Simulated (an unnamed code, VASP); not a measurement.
**Two plane-wave programs on C**

```xyz
6
Lattice="-2.2819 2.2819 1.3646 2.2819 -2.2819 1.3646 2.2819 2.2819 -1.3646" Properties=species:S:1:pos:R:3 pbc="T T T"
C     0.0000    0.0000    1.3646
C     2.2819    0.0000    0.6823
C     1.1409    2.0545    1.0234
C    -1.1409    2.5093    1.0234
C     0.2274    1.1409    0.3411
C    -0.2274    3.4228    0.3411
```

Alike in both runs: task relaxation of cell and atoms; functional PBE; k mesh 8 × 8 × 8; occupations gaussian, width 0.1 eV; no spin polarisation.

|  | VASP | unnamed code |
| --- | --- | --- |
| version | VASP 6.6.1 | unnamed code |
| potentials or method | VASP PAW PBE potentials, release 64 (C), cutoff 600 eV | scalar-relativistic, plane waves, PAW |
| valence electrons in the cell | 24 | 24 |

```csv
,VASP,unnamed code,unnamed code less VASP
"gap on the k mesh at the Fermi level, each at its own relaxed structure (eV)",1.41,1.41,+0.004
relaxed volume (Å³/atom),6.10,6.09,-0.012
relaxed cell length with the largest relative difference (Å),3.849,3.846,-0.0034
```

Noted on VASP's run: the volume moved by over 15 %.

Cost of the runs:

|  | VASP | unnamed code |
| --- | --- | --- |
| wall time | not given | 139 s |
| run on | 1 core | 1 thread |
| processor | Intel Xeon Platinum 8488C (Sapphire Rapids) | Intel Xeon at 2.5 GHz (Skylake/Cascade Lake) |
| launch command | `mpirun -np 1 vasp_std > vasp.out` | `dft run input.yaml --threads 1 --pin off --max-ram 2560MiB --backend cpu --events-out ev --progress --plain --runs-dir out` |

Each time is that of a single run on a host shared with other jobs, which can slow it. The unnamed code's time covers its whole relaxation, of 11 steps. The unnamed code was a development build.
